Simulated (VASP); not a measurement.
Runs of VASP 6.6.1 on MoS2. It takes space group R3m (No. 160, trigonal). The conventional cell has a = 3.160 Å, b = 3.160 Å, c = 18.450 Å, α = 90.00°, β = 90.00°, γ = 120.00°. Within 3.2 Å of Mo (site symmetry 3m) lie 6 S at 2.39 Å and 6 Mo at 3.16 Å. Within 3.2 Å of S (site symmetry 3m) lie 3 Mo at 2.39 Å and 7 S at 3.08 to 3.16 Å. S (site symmetry 3m) has 3 Mo at 2.39 Å and 7 S at 3.08 to 3.16 Å within 3.2 Å. 

```tsv
k mesh	gap on the mesh (eV)	pressure (GPa)	largest force (eV/Å)
6 × 6 × 6	(a)	5.2	0.51
4 × 4 × 4	(b)	4.8	0.47
3 × 3 × 3	1.11	5.1	0.28
8 × 8 × 8	1.04	5.2	0.51
```

Alike in all rows: task single point; level PBE; potentials or basis VASP PAW PBE potentials, release 64 (Mo_sv, S); no spin polarisation; cell as given; cutoff (eV) 500; smearing gaussian 0.15 eV.

**Question.** Estimate the missing entries.

**Answer.** (a) 0.94; (b) 1.23.

Caveats: some runs use coarse meshes; the cell stands under pressure (at least some runs).

A k mesh can miss the band edges, and the runs leave out spin-orbit coupling on Mo.

Run times: 4 timed runs behind this (PBE single point; inputs of 3 atoms) needed 25 s to 4.2 min of wall time each, on one MPI rank of AMD EPYC 7R43 (Zen 3). Launch command: `mpirun -np 1 vasp_std > vasp.out`. The hosts were shared with other jobs, which can slow a run.
